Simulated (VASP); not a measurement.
YP, 2 atoms in the cell. It takes space group F-43m (No. 216, cubic). Conventional cell: a = 6.290 Å, b = 6.290 Å, c = 6.290 Å, α = 90.00°, β = 90.00°, γ = 90.00°. Y (site symmetry -43m) has 4 P at 2.72 Å within 3.6 Å. Within 3.6 Å of P (site symmetry -43m) lie 4 Y at 2.72 Å. 

| Property | Result |
| --- | --- |
| Program | VASP 6.6.1 |
| Task | G0W0 quasiparticle levels |
| Functional | LDA |
| Potentials or basis | VASP PAW LDA potentials, release 64 (Y_sv_GW, P_GW) |
| Cutoff | 500 eV |
| k mesh | 4 × 4 × 4 |
| Occupations | gaussian, width 0.01 eV |
| Spin | no spin polarisation |
| Dipole correction | no |
| GW scheme | G0W0 |
| GW iterations | 1 |
| Cutoff of the response function | 140 |
| Frequency points | 96 |
| Empty bands | 233 |
| Further INCAR settings | ALGO = EVGW0; EDIFF = 1e-08; NBANDS = 241 |

Potentials or basis: VASP PAW LDA potentials, release 64 (Y_sv_GW, P_GW).

Command:

```console
$ cat potpaw_LDA.64/Y_sv_GW/POTCAR potpaw_LDA.64/P_GW/POTCAR > POTCAR
$ cp INCAR.step1 INCAR
$ mpirun -np 1 vasp_std > vasp.out
$ cp INCAR.step2 INCAR
$ mpirun -np 1 vasp_std > vasp.out
$ cp INCAR.step3 INCAR
$ mpirun -np 1 vasp_std > vasp.out
```

Hardware: 1 thread of Intel(R) Xeon(R) Platinum 8259CL CPU @ 2.50GHz (Skylake/Cascade Lake), with other jobs on the host.

Problem. Estimate the wall time of this run.

Solution. It took 9.1 min on 1 thread of Intel(R) Xeon(R) Platinum 8259CL CPU @ 2.50GHz (Skylake/Cascade Lake), with other jobs on the host, peak memory 0.81 GiB. Counts: k points 8.
